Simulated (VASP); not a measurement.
# ScAl2 (P1) in VASP: a series of runs

The runs below take ScAl2 through single point, with LDA.

Everything below comes from runs of VASP 6.6.1. Logs are shortened: lines on timing, memory, paths and dates and some standing lists are left out, and cuts for length are marked.

**1. The cell of the first run**

The typed cell holds 6 atoms: a = 5.330 Å, b = 5.401 Å, c = 5.388 Å, α = 59.15°, β = 59.93°, γ = 60.07°.

**2. Single point, LDA**

INCAR

```
SYSTEM = ScAl2
ALGO = Normal ; EDIFF = 1E-7
ENCUT = 520 ; ISIF = 2
ISMEAR = -1 ; LASPH = .TRUE.
LCHARG = .TRUE. ; LELF = .TRUE.
LREAL = .FALSE. ; LVHAR = .TRUE.
LWAVE = .FALSE. ; NBANDS = 26
NELM = 100 ; PREC = Accurate
SIGMA = 0.1
```

KPOINTS

```
k-points
0
G
  4 4 4
  0 0 0
```

POSCAR

```
ScAl2
1.0
    5.3303390000      0.0000000000      0.0000000000
    2.6951334227      4.6804755737      0.0000000000
    2.6993785408      1.6342433293      4.3672445495
Sc Al
2 4
Direct
    0.4975000000      0.4994400000      0.5012600000
    0.7425100000      0.7532700000      0.7530800000
    0.1205700000      0.1301300000      0.1193000000
    0.6256100000      0.1258500000      0.1223400000
    0.1266400000      0.6101100000      0.1292200000
    0.1295900000      0.1199800000      0.6226500000
```

Potentials or basis: VASP PAW LDA potentials, release 64 (Sc_sv, Al).

Run with:

```bash
> cat potpaw_LDA.64/Sc_sv/POTCAR potpaw_LDA.64/Al/POTCAR > POTCAR
> mpirun -np 1 vasp_std > vasp.out
```

OUTCAR:

```text
SYSTEM = ScAl2
   EDIFF = 1E-7
   ENCUT = 520
   ISIF = 2
   ISMEAR = -1
   LASPH = .TRUE.
   LREAL = .FALSE.
   NELM = 100
   PREC = Accurate

 ion  position               nearest neighbor table
   1  0.498  0.499  0.501-   3 3.10   5 3.11   4 3.12   6 3.13   5 3.14   4 3.15   5 3.15   6 3.15
                             6 3.15   3 3.16   3 3.16   4 3.19   2 3.27   2 3.27   2 3.29   2 3.30
   2  0.743  0.753  0.753-   6 3.08   3 3.11   5 3.12   4 3.13   4 3.14   3 3.14   5 3.14   6 3.14
                             3 3.15   4 3.16   5 3.21   6 3.23   1 3.27   1 3.27   1 3.29   1 3.30
   3  0.121  0.130  0.119-   5 2.64   4 2.64   6 2.68   4 2.69   6 2.71   5 2.77   1 3.10   2 3.11
                             2 3.14   2 3.15   1 3.16   1 3.16
   4  0.626  0.126  0.122-   5 2.64   3 2.64   6 2.67   6 2.69   3 2.69   5 2.73   1 3.12   2 3.13
                             2 3.14   1 3.15   2 3.16   1 3.19
   5  0.127  0.610  0.129-   6 2.62   3 2.64   4 2.64   6 2.71   4 2.73   3 2.77   1 3.11   2 3.12
                             1 3.14   2 3.14   1 3.15   2 3.21
   6  0.130  0.120  0.623-   5 2.62   4 2.67   3 2.68   4 2.69   5 2.71   3 2.71   2 3.08   1 3.13
                             2 3.14   1 3.15   1 3.15   2 3.23

  LATTYP: Found a triclinic cell.
 ALAT       =    14.1127699279
 B/A-ratio  =     0.9987869766
 C/A-ratio  =     0.9285080236
 COS(alpha) =     0.0004013652
 COS(beta)  =     0.6185744687
 COS(gamma) =     0.7848618367

  Lattice vectors:

 A1 = (  10.5922599184,  -3.2684866586,  -8.7344890990)
 A2 = (  13.2958835773,  -4.6804755737,   0.0000000000)
 A3 = (  -0.0726631997,  -0.2222544142, -13.1017336485)

Analysis of symmetry for initial positions (statically):
=====================================================================
 Subroutine PRICEL returns:
 Original cell was already a primitive cell.

 Routine SETGRP: Setting up the symmetry group for a
 triclinic supercell.

 Subroutine GETGRP returns: Found  1 space group operations
 (whereof  1 operations were pure point group operations)
 out of a pool of  2 trial point group operations.

The static configuration has the point symmetry C_1 .

Analysis of symmetry for dynamics (positions and initial velocities):
=====================================================================
 Subroutine PRICEL returns:
 Original cell was already a primitive cell.

 Routine SETGRP: Setting up the symmetry group for a
 triclinic supercell.

 Subroutine GETGRP returns: Found  1 space group operations
 (whereof  1 operations were pure point group operations)
 out of a pool of  2 trial point group operations.

The dynamic configuration has the point symmetry C_1 .

 Subroutine INISYM returns: Found  1 space group operations
 (whereof  1 operations are pure point group operations),
 and found     1 'primitive' translations

----------------------------------------------------------------------------------------

                                     Primitive cell

  volume of cell :     108.9563

  direct lattice vectors                    reciprocal lattice vectors
     5.330339000  0.000000000  0.000000000     0.187605329 -0.108027781 -0.075533695
     2.695133423  4.680475574  0.000000000     0.000000000  0.213653503 -0.079950140
     2.699378541  1.634243329  4.367244549     0.000000000  0.000000000  0.228977331

  length of vectors
     5.330339000  5.400981000  5.387970000     0.229283885  0.228122432  0.228977331

  position of ions in fractional coordinates (direct lattice)
     0.497500000  0.499440000  0.501260000
     0.742510000  0.753270000  0.753080000
     0.120570000  0.130130000  0.119300000
     0.625610000  0.125850000  0.122340000
     0.126640000  0.610110000  0.129220000
     0.129590000  0.119980000  0.622650000

  ion indices of the primitive-cell ions
   primitive index   ion index
                 1           1
                 2           2
                 3           3
                 4           4
                 5           5
                 6           6

----------------------------------------------------------------------------------------

 KPOINTS: k-points

Automatic generation of k-mesh.
 Grid dimensions read from file:
 generate k-points for:    4    4    4

 Generating k-lattice:

  Cartesian coordinates                     Fractional coordinates (reciprocal lattice)
     0.046901332 -0.027006945 -0.018883424     0.250000000  0.000000000  0.000000000
     0.000000000  0.053413376 -0.019987535     0.000000000  0.250000000  0.000000000
     0.000000000  0.000000000  0.057244333     0.000000000  0.000000000  0.250000000

  Length of vectors
     0.057320971  0.057030608  0.057244333

  Shift w.r.t. Gamma in fractional coordinates (k-lattice)
     0.000000000  0.000000000  0.000000000

 Subroutine IBZKPT returns following result:
 ===========================================

 Found     36 irreducible k-points:

 Following reciprocal coordinates:
            Coordinates               Weight
  0.000000  0.000000  0.000000      1.000000
  0.250000 -0.000000  0.000000      2.000000
  0.500000 -0.000000  0.000000      1.000000
  0.000000  0.250000  0.000000      2.000000
  0.250000  0.250000  0.000000      2.000000
  0.500000  0.250000  0.000000      2.000000
[... 16 lines left out ...]
  0.000000 -0.250000  0.250000      2.000000
  0.250000 -0.250000  0.250000      2.000000
 [... further k-points ...]
   k-points           NKPTS =     36   k-points in BZ     NKDIM =     36   number of bands    NBANDS=     26
   number of dos      NEDOS =    301   number of ions     NIONS =      6
   total plane-waves  NPLWV =  64000
   dimension x,y,z NGX =    40 NGY =   40 NGZ =   40
   dimension x,y,z NGXF=    80 NGYF=   80 NGZF=   80
   ions per type =               2   4
   NGX,Y,Z   is equivalent  to a cutoff of  12.48, 12.31, 12.34 a.u.
   NGXF,Y,Z  is equivalent  to a cutoff of  24.95, 24.62, 24.68 a.u.
 SYSTEM =  ScAl2
   PREC   = accura    normal or accurate (medium, high low for compatibility)
   ISTART =      0    job   : 0-new  1-cont  2-samecut
   ICHARG =      2    charge: 1-file 2-atom 10-const
   ISPIN  =      1    spin polarized calculation?
   LNONCOLLINEAR =      F non collinear calculations
   LSORBIT =      F    spin-orbit coupling
   LASPH  =      T    aspherical Exc in radial PAW
   ENCUT  =  520.0 eV  38.22 Ry    6.18 a.u.   9.91 10.04 10.02*2*pi/ulx,y,z
   NELM   =    100;   NELMIN=  2; NELMDL= -5     # of ELM steps
   EDIFF  = 0.1E-06   stopping-criterion for ELM
   LREAL  =      F    real-space projection
   EDIFFG = 0.1E-05   stopping-criterion for IOM
   NSW    =      0    number of steps for IOM
   IBRION =     -1    ionic relax: 0-MD 1-quasi-New 2-CG
   NFREE  =      0    steps in history (QN), initial steepest desc. (CG)
   ISIF   =      2    stress and relaxation
   ISYM   =      2    0-nonsym 1-usesym 2-fastsym
   POTIM  = 0.5000    time-step for ionic-motion
   TEBEG  =    0.0;   TEEND  =   0.0 temperature during run
   PSTRESS=    0.0 pullay stress
   NELECT =      34.0000    total number of electrons
   NUPDOWN=      -1.0000    fix difference up-down
   EMIN   =  10.00;   EMAX   =-10.00  energy-range for DOS
   EFERMI =   0.00;   METHOD = LEGACY
   ISMEAR =    -1;   SIGMA  =   0.10  broadening in eV -4-tet -1-fermi 0-gaus
   EFERMI_NEDOS =   21; number of points for ismear=-14 and -15
   IALGO  =     38    algorithm
   IMIX   =      4    mixing-type and parameters
     AMIX     =   0.40;   BMIX     =  1.00
     AMIX_MAG =   1.60;   BMIX_MAG =  1.00
  volume/ion in A,a.u.               =      18.16       122.55
  Fermi-wavevector in a.u.,A,eV,Ry     =   1.110411  2.098372 16.776150  1.233012
  Thomas-Fermi vector in A             =   2.246962
   LORBIT       =      0    0 simple, 1 ext, 2 COOP (PROOUT), +10 PAW based schemes
   GGA     = CA    functional components
   LHFCALC =     F    Hartree Fock is set to
   AEXX    =    0.0000 exact exchange contribution
   IVDW    =     0    specifies the selected vdW correction
   LEPSILON=     F    determine dielectric tensor
   LRPA    =     F    only Hartree local field effects (RPA)
 non-spin polarized calculation
  energy-cutoff  :      520.00
  volume of cell :      108.96
 maximum number of plane-waves:      2948
   NGX = 19   NGY = 21   NGZ = 21

 number of electron      33.9999998 magnetization

 Free energy of the ion-electron system (eV)
  ---------------------------------------------------
  ext. energy  EPLUGINS =         0.00000000
  ---------------------------------------------------
  free energy    TOTEN  =       -33.27344739 eV

  energy without entropy =      -33.18218893  energy(sigma->0) =      -33.22781816

 E-fermi :   6.3217     XC(G=0): -10.4828

 val. band max:        6.2499641084   @ k =  -0.2500  -0.2500   0.2500
 cond. band min:       6.4090286491   @ k =   0.0000   0.5000   0.5000
 fundamental gap:      0.1590645407
 Fermi energy:         6.3216706134

 k-point     1 :       0.0000    0.0000    0.0000
  band No.  band energies     occupation
      1     -42.5781      2.00000
      2     -42.5379      2.00000
      3     -21.6093      2.00000
      4     -21.6029      2.00000
      5     -21.5949      2.00000
      6     -21.4984      2.00000
[... 18 lines left out ...]
     25       9.5793      0.00000
     26       9.6233      0.00000

 k-point     2 :       0.2500   -0.0000    0.0000
  band No.  band energies     occupation
      1     -42.5741      2.00000
      2     -42.5419      2.00000
      3     -21.6135      2.00000
      4     -21.6092      2.00000
      5     -21.5979      2.00000
      6     -21.4979      2.00000
[... 18 lines left out ...]
     25       9.0576      0.00000
[... 608 lines left out ...]
     25       9.2010      0.00000
     26       9.8025      0.00000

 k-point    24 :       0.2500   -0.2500    0.2500
  band No.  band energies     occupation
      1     -42.5651      2.00000
      2     -42.5509      2.00000
      3     -21.6292      2.00000
      4     -21.6214      2.00000
      5     -21.5743      2.00000
      6     -21.5225      2.00000
[... 18 lines left out ...]
     25       9.4027      0.00000
     26       9.6728      0.00000

 [... further k-points ...]

------------------------ aborting loop because EDIFF is reached ----------------------------------------

  FORCE on cell =-STRESS in cart. coord.  units (eV):
  Direction    XX          YY          ZZ          XY          YZ          ZX
  --------------------------------------------------------------------------------------
  -------------------------------------------------------------------------------------
  Total       -2.2358723     -3.5664247     -2.5936704     -0.2924223     -0.8770677     -0.2642896
  in kB      -32.8779900    -52.4434571    -38.1393286     -4.3000033    -12.8970795     -3.8863180
  external PRESSURE =     -41.1535919 kB  Pullay stress =       0.0000000 kB

 VOLUME and BASIS-vectors are now :
 -----------------------------------------------------------------------------
  energy-cutoff  :      520.00
  volume of cell :      108.96
      direct lattice vectors                 reciprocal lattice vectors
     5.330339000  0.000000000  0.000000000     0.187605329 -0.108027781 -0.075533695
     2.695133423  4.680475574  0.000000000     0.000000000  0.213653503 -0.079950140
     2.699378541  1.634243329  4.367244549     0.000000000  0.000000000  0.228977331

 POSITION                                       TOTAL-FORCE (eV/Angst)
 -----------------------------------------------------------------------------------
      5.35099      3.15680      2.18913        -0.002311     -0.017203     -0.030290
      8.02084      4.75638      3.28888         0.055370     -0.123645     -0.075599
      1.31543      0.80404      0.52101         0.023550     -0.240663      0.119171
      4.00414      0.78897      0.53429        -0.013967     -0.189282      0.006445
      2.66818      3.06678      0.56434         0.037277      0.641596     -0.209162
      2.69489      1.57913      2.71926        -0.099919     -0.070803      0.189434
 -----------------------------------------------------------------------------------
    total drift:                               -0.000117      0.000106      0.000016

  FREE ENERGIE OF THE ION-ELECTRON SYSTEM (eV)
  ---------------------------------------------------
  free  energy   TOTEN  =       -33.2734473879 eV

  energy  without entropy=      -33.1821889301  energy(sigma->0) =      -33.22781816
```

Wall time 2.3 min (1 thread of Intel Xeon Platinum 8259CL at 2.50GHz (Skylake/Cascade Lake), shared host); peak memory 0.24 GiB.

Results:

```
Free energy            : -33.2734 eV
Pressure               : -4.1 GPa
Largest force          : 0.676 eV/Å
Band gap on the k mesh : zero (bands 17 and 18 overlap by 2.25 eV)
```

Forces in eV/Å, atoms in the order of the input:
```
Sc  -0.002 -0.017 -0.030
Sc   0.055 -0.124 -0.076
Al   0.024 -0.241  0.119
Al  -0.014 -0.189  0.006
Al   0.037  0.642 -0.209
Al  -0.100 -0.071  0.189
```

Levels at points of the mesh, in eV from the Fermi level:
```csv
k point,band 13,band 14,band 15,band 16,band 17,band 18,band 19,band 20,band 21,band 22
"(0.00, 0.00, 0.00)",-2.59,-2.55,-2.49,-2.44,-1.84,-1.72,0.24,1.80,2.03,2.05
"(0.50, 0.00, 0.00)",-3.65,-1.97,-1.86,-0.45,-0.25,-0.23,1.46,1.49,1.84,2.36
"(0.00, 0.50, 0.00)",-3.65,-1.96,-1.89,-0.46,-0.28,-0.23,1.52,1.56,1.84,2.42
"(0.50, 0.50, 0.00)",-3.60,-3.58,0.11,0.16,0.51,0.55,0.67,0.75,0.90,0.91
"(0.00, 0.00, 0.50)",-3.67,-1.97,-1.88,-0.46,-0.27,-0.23,1.51,1.55,1.84,2.40
"(0.50, 0.00, 0.50)",-3.60,-3.58,0.11,0.16,0.52,0.54,0.66,0.75,0.89,0.92
"(0.00, 0.50, 0.50)",-3.59,-3.57,0.09,0.17,0.46,0.48,0.62,0.70,0.98,1.01
"(0.50, 0.50, 0.50)",-3.64,-1.94,-1.88,-0.45,-0.27,-0.24,1.46,1.53,1.82,2.38
```

Caveat: the k points lie up to 0.36 Å⁻¹ apart, too coarse for converged energies and pressures of a metal.

**3. Single point, LDA**

INCAR

```
SYSTEM = ScAl2
ALGO = Normal
EDIFF = 1E-7
ENCUT = 520
GGA = CA
ISIF = 2
ISMEAR = -1
LASPH = .TRUE.
LCHARG = .FALSE.
LREAL = .FALSE.
LWAVE = .FALSE.
NBANDS = 26
NELM = 80
PREC = Accurate
SIGMA = 0.1
```

KPOINTS is that of step 2.

POSCAR is that of step 2.

Potentials or basis: VASP PAW LDA potentials, release 64 (Sc_sv, Al).

Run with:

```bash
> cat potpaw_LDA.64/Sc_sv/POTCAR potpaw_LDA.64/Al/POTCAR > POTCAR
> mpirun -np 1 vasp_std > vasp.out
```

Run time: 2.2 min. Hardware: 1 thread of Intel Xeon Platinum 8259CL at 2.50GHz (Skylake/Cascade Lake), shared host; peak memory 0.24 GiB.

It converged, with:

| Property | Result |
| --- | --- |
| Free energy | -33.2734 eV |
| Pressure | -4.1 GPa |
| Largest force | 0.676 eV/Å |
| Band gap on the k mesh | zero (bands 17 and 18 overlap by 2.25 eV) |

Forces in eV/Å, atoms in the order of the input:
```
Sc  -0.002 -0.017 -0.030
Sc   0.055 -0.124 -0.076
Al   0.024 -0.241  0.119
Al  -0.014 -0.189  0.006
Al   0.037  0.642 -0.209
Al  -0.100 -0.071  0.189
```

Stress tensor (GPa, compression positive):
```
-3.29 -0.43 -0.39
-0.43 -5.24 -1.29
-0.39 -1.29 -3.81
```

Levels at points of the mesh, in eV from the Fermi level:
| k point | band 14 | band 15 | band 16 | band 17 | band 18 | band 19 | band 20 | band 21 |
| --- | --- | --- | --- | --- | --- | --- | --- | --- |
| (0.00, 0.00, 0.00) | -2.55 | -2.49 | -2.44 | -1.84 | -1.72 | 0.24 | 1.80 | 2.03 |
| (0.50, 0.00, 0.00) | -1.97 | -1.86 | -0.45 | -0.25 | -0.23 | 1.46 | 1.49 | 1.84 |
| (0.00, 0.50, 0.00) | -1.96 | -1.89 | -0.46 | -0.28 | -0.23 | 1.52 | 1.56 | 1.84 |
| (0.50, 0.50, 0.00) | -3.58 | 0.11 | 0.16 | 0.51 | 0.55 | 0.67 | 0.75 | 0.90 |
| (0.00, 0.00, 0.50) | -1.97 | -1.88 | -0.46 | -0.27 | -0.23 | 1.51 | 1.55 | 1.84 |
| (0.50, 0.00, 0.50) | -3.58 | 0.11 | 0.16 | 0.52 | 0.54 | 0.66 | 0.75 | 0.89 |
| (0.00, 0.50, 0.50) | -3.57 | 0.09 | 0.17 | 0.46 | 0.48 | 0.62 | 0.70 | 0.98 |
| (0.50, 0.50, 0.50) | -1.94 | -1.88 | -0.45 | -0.27 | -0.24 | 1.46 | 1.53 | 1.82 |

Caveat: the k points lie up to 0.36 Å⁻¹ apart, too coarse for converged energies and pressures of a metal.

The gap in the log of VASP goes by the Fermi energy; the results here count the filled bands.